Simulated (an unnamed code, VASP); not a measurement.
**FeCo in VASP and in the unnamed code**

POSCAR

```
FeCo
1.0
    2.7803385829      0.0000000000      0.0000000000
    0.0000000000      2.7803385829      0.0000000000
    0.0000000000      0.0000000000      2.7803385829
Fe Co
1 1
Direct
    0.5000000000      0.5000000000      0.5000000000
    0.0000000000      0.0000000000      0.0000000000
```

The input INCAR.step1:

```
SYSTEM = FeCo
ALGO     = Normal         ! electronic algorithm
EDIFF    = 1E-5           ! SCF threshold, eV
ENCUT    = 660            ! plane-wave cutoff, eV
GGA      = PE             ! functional
GGA_COMPAT= .FALSE.      
ISMEAR   = 0              ! smearing method
ISPIN    = 2              ! spin polarisation
LASPH    = .TRUE.         ! aspherical terms in the spheres
LCHARG   = .FALSE.        ! write CHGCAR
LMAXMIX  = 4              ! l up to which the mixer works
LREAL    = .FALSE.        ! projectors in reciprocal space
LWAVE    = .TRUE.         ! write WAVECAR
MAGMOM   = 3.41 2.16      ! initial moments
NBANDS   = 20             ! bands
NELM     = 200            ! most SCF steps
PREC     = Accurate       ! precision mode
SIGMA    = 0.1            ! smearing width, eV
```

The input INCAR.step2:

```
SYSTEM = FeCo
ALGO     = Normal         ! electronic algorithm
EDIFF    = 1E-6           ! SCF threshold, eV
ENCUT    = 660            ! plane-wave cutoff, eV
GGA_COMPAT= .FALSE.      
ISIF     = 2              ! what is computed and relaxed
ISMEAR   = 0              ! smearing method
ISPIN    = 2              ! spin polarisation
ISTART   = 1            
LASPH    = .TRUE.         ! aspherical terms in the spheres
LCHARG   = .FALSE.        ! write CHGCAR
LMAXMIX  = 4              ! l up to which the mixer works
LMIXTAU  = .TRUE.       
LORBIT   = 11             ! projections on sites
LREAL    = .FALSE.        ! projectors in reciprocal space
LWAVE    = .FALSE.        ! write WAVECAR
MAGMOM   = 3.41 2.16      ! initial moments
METAGGA  = R2SCAN         ! meta-GGA
NBANDS   = 20             ! bands
NELM     = 200            ! most SCF steps
PREC     = Accurate       ! precision mode
SIGMA    = 0.1            ! smearing width, eV
```

File KPOINTS:

```
k-points
0
G
  14 14 14
  0 0 0
```

Input for the unnamed code:

```yaml
crystal:
  lattice:
    - [2.7803385829, 0.0, 0.0]
    - [0.0, 2.7803385829, 0.0]
    - [0.0, 0.0, 2.7803385829]
  atoms:
    - { symbol: Fe, position: [0.5, 0.5, 0.5], spin: 3.41 }
    - { symbol: Co, position: [0.0, 0.0, 0.0], spin: 2.16 }
basis:
  ecutwfc: 500
kpoints:
  mp_grid: { grid: [14, 14, 14] }
hamiltonian:
  xc: r2scan
scf:
  occupations: { method: gaussian, width: 0.1 }
output:
  forces: true
  stress: true
  eigenvalues: true
  populations: true
magnetization:
  spin_polarized: true
```

Alike in both runs: task single point; functional r2SCAN; k mesh 14 × 14 × 14; occupations gaussian, width 0.1 eV; collinear spin.

|  | VASP | unnamed code |
| --- | --- | --- |
| version | VASP 6.6.1 | unnamed code |
| potentials or method | VASP PAW PBE potentials, release 64 (Fe, Co) | scalar-relativistic, plane waves, PAW |
| plane-wave cutoff (eV) | 660 | 500 |
| valence electrons in the cell | 17 | 33 |

|  | VASP | unnamed code | unnamed code less VASP |
| --- | --- | --- | --- |
| gap on the k mesh at the Fermi level (eV) | none | none | - |
| pressure (GPa) | 13.7 | 14.3 | +0.54 |
| net moment per atom (μB) | 2.37 | 2.37 | +0.007 |
| size of the moment on the site where the two differ most (μB) | 1.85 | 1.94 | +0.092 |

VASP's potentials were made for PBE, not for r2SCAN. Site moments also hang on the region over which each program counts them. A gap of «none» marks a metal or a gap that the smearing closes. The functional is the same, so the differences come from potentials, cutoffs and numerics. VASP's potentials hold 17 valence electrons a cell and the unnamed code's 33, so a difference there can come from the potentials and not from the codes. The unnamed code's warnings: stability check not made.

Cost of the runs:

- unnamed code: 45 s of wall time on 1 thread of an Intel Xeon Platinum 8259CL (Skylake/Cascade Lake), started by `dft run input.yaml --threads 1 --pin off --max-ram 2560MiB --backend cpu --events-out ev --progress --plain --runs-dir out`.

Each time is that of a single run on a shared host, so it is rough. A time includes anything else that the run computed. The unnamed code was a development build.
